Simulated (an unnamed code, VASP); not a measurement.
This is a calculation of SnO2 for VASP 6.6.1.

File INCAR:

```
SYSTEM = SnO2
ALGO = Normal
EDIFF = 1E-8
ENCUT = 520
GGA = PE
ISIF = 2
ISMEAR = -1
LASPH = .True.
LCHARG = .False.
LEFG = .True.
LREAL = .False.
LWAVE = .False.
NBANDS = 20
NELM = 100
PREC = Accurate
SIGMA = 0.05
```

The input KPOINTS:

```
k-points
0
Gamma
  9 6 5
  0 0 0
```

The input POSCAR:

```
SnO2
1.0
    3.0232700000      0.0000000000      0.0000000000
    0.0000000000      4.9646800000      0.0000000000
    0.0000000000      0.0000000000      5.9769600000
Sn O
1 2
Direct
    0.5000000000      0.5000000000      0.0000000000
    0.0000000000      0.5000000000      0.7757200000
    0.0000000000      0.5000000000      0.2242800000
```

Potentials or basis: VASP PAW PBE potentials, release 64 (Sn_d, O).

Launch:

```bash
$ cat potpaw_PBE.64/Sn_d/POTCAR potpaw_PBE.64/O/POTCAR > POTCAR
$ mpirun -np 1 vasp_std > vasp.out
```

Task: Set up the same calculation for the unnamed code. Potentials there: all-electron PAW datasets made for the crystal.

Result: As run (the cutoff follows the program's own potentials):

The input input.yaml:

```yaml
crystal:
  lattice:
    - [3.02327, 0.0, 0.0]
    - [0.0, 4.96468, 0.0]
    - [0.0, 0.0, 5.97696]
  atoms:
    - { symbol: Sn, position: [0.5, 0.5, 0.0] }
    - { symbol: O, position: [0.0, 0.5, 0.77572] }
    - { symbol: O, position: [0.0, 0.5, 0.22428] }
kpoints:
  mp_grid: { grid: [9, 6, 5] }
scf:
  occupations: { method: fermi_dirac, width: 0.05 }
hamiltonian:
  xc: pbe
  pseudopotentials: { kind: all_electron, datasets: crystal }
output:
  forces: true
  stress: true
  eigenvalues: true
  efg: {}
```

Potentials or basis: all-electron PAW datasets made for the crystal.

Run with:

```bash
$ dft run input.yaml --threads 2 --pin off --max-ram 6144MiB --backend cpu --events-out ev --progress --plain --runs-dir out
```

Both were run:

|  | VASP | unnamed code | unnamed code less VASP |
| --- | --- | --- | --- |
| gap on the k mesh at the Fermi level (eV) | 1.29 | 1.32 | +0.035 |
| least direct gap on the mesh (eV) | 1.85 | 1.87 | +0.023 |
| pressure (GPa) | 0.8 | 0.5 | -0.29 |
| traceless stress, the component that is largest in VASP (GPa) | -0.33 | 0.05 | +0.385 |
| rms of the force components (eV/Å) | 0.045 | 0.002 | -0.0423 |
| size of Vzz on the site where it differs most (V/Å²) | 411.7 | 463.5 | +51.80 |

Atom by atom the forces differ by 0.047 eV/Å (rms over components). The unnamed code ran all-electron here, and VASP with PAW potentials.

Run times:

|  | VASP | unnamed code |
| --- | --- | --- |
| wall time | not given | 10 s |
| run on | 1 core | 2 threads |
| processor | Intel Xeon 6975P-C (Granite Rapids) | AMD EPYC 7R43 (Zen 3) |
| launch command | `mpirun -np 1 vasp_std > vasp.out` | `dft run input.yaml --threads 2 --pin off --max-ram 6144MiB --backend cpu --events-out ev --progress --plain --runs-dir out` |

Each run was timed once on a host shared with other jobs, which can slow it. A run may also have computed things that aren't shown. The unnamed code was a development build.
